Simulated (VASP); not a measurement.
**RhCl4: single point with PBE**

Crystal: RhCl4.

```xyz
5
Lattice="-2.9761 2.9761 2.9761 2.9761 -2.9761 2.9761 2.9761 2.9761 -2.9761" Properties=species:S:1:pos:R:3 pbc="T T T"
Rh    0.0000    0.0000    0.0000
Cl    1.4881    1.4881    1.4881
Cl    1.4881    1.4881   -1.4881
Cl    1.4881   -1.4881    1.4881
Cl   -1.4881    1.4881    1.4881
```

The cell was generated, and may not be a known phase.

- Program: VASP 6.6.1
- Task: single point
- Functional: PBE
- Potentials or basis: VASP PAW PBE potentials, release 64 (Rh_pv, Cl)
- Cutoff: 500 eV
- k mesh: 3 × 3 × 3
- Occupations: gaussian, width 0.15 eV
- Spin: collinear spin, ferromagnetic start
- Starting moments: [1.0, 0.0, 0.0, 0.0, 0.0] μB

```json
{"Pressure": "-0.4 GPa", "Net moment": "0.00 μB per cell", "Valence electrons inside the program's atomic spheres": "Rh 13.44; Cl 4.99"}
```

Levels at points of the mesh, in eV from the Fermi level:
Spin up:
```
           k point  band 19  band 20  band 21  band 22  band 23  band 24  band 25  band 26
(0.00, 0.00, 0.00)    -0.65    -0.65    -0.65    -0.40     0.58     0.58     3.57     7.17
```
Spin down:
```
           k point  band 18  band 19  band 20  band 21  band 22  band 23  band 24  band 25  band 26  band 27
(0.00, 0.00, 0.00)    -0.87    -0.65    -0.65    -0.65    -0.40     0.58     0.58     3.57     7.17     7.17
```

Wall time 52 s on 1 thread of Intel(R) Xeon(R) Processor (Emerald Rapids) (shared host), peak memory 0.28 GiB.

Caveat: the k points lie up to 0.50 Å⁻¹ apart.
